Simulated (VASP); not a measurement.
A run of VASP 6.6.1:

Contents of INCAR:

```
PREC = Accurate ; ENCUT = 520
EDIFF = 1E-6 ; ISMEAR = 0
SIGMA = 0.01 ; LREAL = Auto
LASPH = True ; NELM = 120
ALGO = Normal ; ISIF = 2
LWAVE = False ; LCHARG = False
GGA = PE ; NBANDS = 361
GGA_COMPAT = False
```

Contents of KPOINTS:

```
Automatic mesh
0
Gamma
  1 1 1
  0.25 0.25 0.25
```

Contents of POSCAR:

```
BeGa35HN36
1.0
    9.6558640382      0.0000000010      0.0000000000
   -4.8279320182      8.3622235510      0.0000000000
    0.0000000000      0.0000000000     10.4870679900
Ga N Be H
35 36 1 1
Direct
    0.2240575326      0.1122524813      0.2493457646
    0.1085633016      0.2110807037      0.5046599165
    0.2257648251      0.1116820473      0.7512967193
    0.1126495633      0.2232611858      0.9972566309
    0.2263616983      0.4461688462      0.2404779725
    0.1089259089      0.5645746314      0.5045338523
    0.2306402920      0.4484914641      0.7436667934
    0.1127231823      0.5568537669      0.9972686168
    0.2240613344      0.7780564319      0.2493494884
    0.1131652383      0.8902517797      0.5003417886
    0.2257789892      0.7804393731      0.7512868864
    0.1126700888      0.8900541517      1.0007012935
    0.5568889426      0.1116110126      0.2514495181
    0.4468554440      0.2290254443      0.5009548761
    0.5574883638      0.1119709804      0.7508306978
    0.4469955468      0.2248137769      1.0012486819
    0.5557107165      0.4472807225      0.2558188119
    0.5567508574      0.4467401119      0.7476533507
    0.4465808456      0.5570141858      0.9983698957
    0.5554364431      0.7746301189      0.2559099216
    0.4467447377      0.8852153637      0.5009655515
    0.5566264979      0.7764028306      0.7476831776
    0.4469693348      0.8896584271      1.0012345200
    0.8890443976      0.1092624656      0.2491634338
    0.7759336845      0.2217275112      0.5009622746
    0.8901631361      0.1114230797      0.7506725203
    0.7791901644      0.2233331878      1.0007005350
    0.8892134421      0.4460968395      0.2492462089
    0.7751740540      0.5567069368      0.5003353849
    0.8903441610      0.4450649042      0.7506108293
    0.7781384285      0.5565286208      1.0003960336
    0.8905649460      0.7784213758      0.2505430981
    0.7749430415      0.8858175858      0.5002524080
    0.8911383801      0.7787356214      0.7505406604
    0.7780417579      0.8889530057      1.0004439703
    0.2245436957      0.1116961156      0.4380692056
    0.1117080708      0.2212656028      0.1855647185
    0.2246695685      0.1121268845      0.9390030586
    0.1137123220      0.2224120738      0.6897911755
    0.1735231739      0.4198011481      0.4246721408
    0.1119237081      0.5566329021      0.1856220349
    0.2250985267      0.4462247192      0.9344198196
    0.1139302546      0.5577047406      0.6897807975
    0.2245353841      0.7802096876      0.4380722325
    0.1129504105      0.8896006061      0.1889019337
    0.2246867606      0.7799838741      0.9389877134
    0.1135518665      0.8899477050      0.6887777920
    0.5544424292      0.1108800945      0.4397723765
    0.4472542292      0.2249934470      0.1904855339
    0.5568968047      0.1121930529      0.9397095279
    0.4469838053      0.2233128417      0.6890653488
    0.5495830300      0.4548637946      0.4443411306
    0.4465885537      0.5564140245      0.1866939366
    0.5568707688      0.4458789271      0.9369063464
    0.4507019741      0.5586523940      0.6751562368
    0.5490344612      0.7619462813      0.4443431559
    0.4471803911      0.8886305746      0.1904142879
    0.5568209816      0.7784014143      0.9368864504
    0.4469732911      0.8901273543      0.6891038418
    0.8853892547      0.1073533116      0.4387557501
    0.7794187412      0.2228712847      0.1892720457
    0.8895437593      0.1115527847      0.9386619643
    0.7799090837      0.2230999551      0.6890445627
    0.8855963334      0.4457799635      0.4390173168
    0.7772380188      0.5560211496      0.1892882952
    0.8896422900      0.4453965369      0.9386276719
    0.7805689638      0.5568362838      0.6888438087
    0.8910618348      0.7793492916      0.4388496084
    0.7769979946      0.8872373079      0.1892946075
    0.8905439116      0.7789959879      0.9391005983
    0.7804312826      0.8898894807      0.6887567797
    0.4927994766      0.5801938271      0.5141791740
    0.0559355198      0.3611260452      0.3927813666
```

Potentials or basis: VASP PAW PBE potentials, release 64 (Ga_d, N, Be, H).

The run is started by

```sh
$ cat potpaw_PBE.64/Ga_d/POTCAR potpaw_PBE.64/N/POTCAR potpaw_PBE.64/Be/POTCAR potpaw_PBE.64/H/POTCAR > POTCAR
$ mpirun -np 1 vasp_std > vasp.out
```

Hardware: 1 thread of Intel(R) Xeon(R) Platinum 8259CL CPU @ 2.50GHz (Skylake/Cascade Lake), on a shared host.

Question: How long does it take, and how much memory?

Answer: It took 79 min on 1 thread of Intel(R) Xeon(R) Platinum 8259CL CPU @ 2.50GHz (Skylake/Cascade Lake), on a shared host, peak memory 1.6 GiB. Counts: scf iterations 19, k points 6.
